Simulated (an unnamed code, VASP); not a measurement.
## One calculation of YMg2O2, two programs

```
Y Mg O
1.0
    -3.33344    3.33344    2.77293
     3.33344   -3.33344    2.77293
     3.33344    3.33344   -2.77293
Y Mg O
1 2 2
Direct
  0.50000 0.50000 0.00000
  0.50000 0.00000 0.50000
  0.00000 0.50000 0.50000
  0.87505 0.87505 0.00000
  0.12495 0.12495 0.00000
```

Alike in both runs: functional PBE; k mesh 4 × 4 × 4; occupations gaussian, width 0.1 eV; no spin polarisation.

The unnamed code relaxed the structure, and its values are those at the end. VASP's run is a single point on that final structure, the one shown.

|  | VASP | unnamed code |
| --- | --- | --- |
| version | VASP 6.6.1 | unnamed code |
| potentials or method | VASP PAW PBE potentials, release 64 (Y_sv, Mg_sv, O) | scalar-relativistic, plane waves, PAW |
| plane-wave cutoff (eV) | 840 | 420 |
| valence electrons in the cell | 43 | 43 |

```tsv
	VASP	unnamed code	unnamed code less VASP
gap on the k mesh at the Fermi level (eV)	none	none	-
pressure (GPa)	0.1	0.1	+0.06
rms of the force components (eV/Å)	0.072	0.003	-0.0696
```

A gap of «none» marks a metal or a gap that the smearing closes.

The k mesh is coarse, so the values compare programs but aren't converged.

How long it took:

|  | unnamed code | VASP |
| --- | --- | --- |
| wall time | 28 s | not given |
| run on | 1 thread | 1 core |
| processor | Arm Neoverse V2 | Intel Xeon Platinum 8259CL (Skylake/Cascade Lake) |
| launch command | `dft run input.yaml --threads 1 --pin off --max-ram 2560MiB --backend cpu --events-out ev --progress --plain --runs-dir out` | `mpirun -np 1 vasp_std > vasp.out` |

Each run was timed once on a shared host, so it is rough. The unnamed code's time covers its whole relaxation, of 13 steps. The unnamed code was a development build. These times show the scale of the cost.
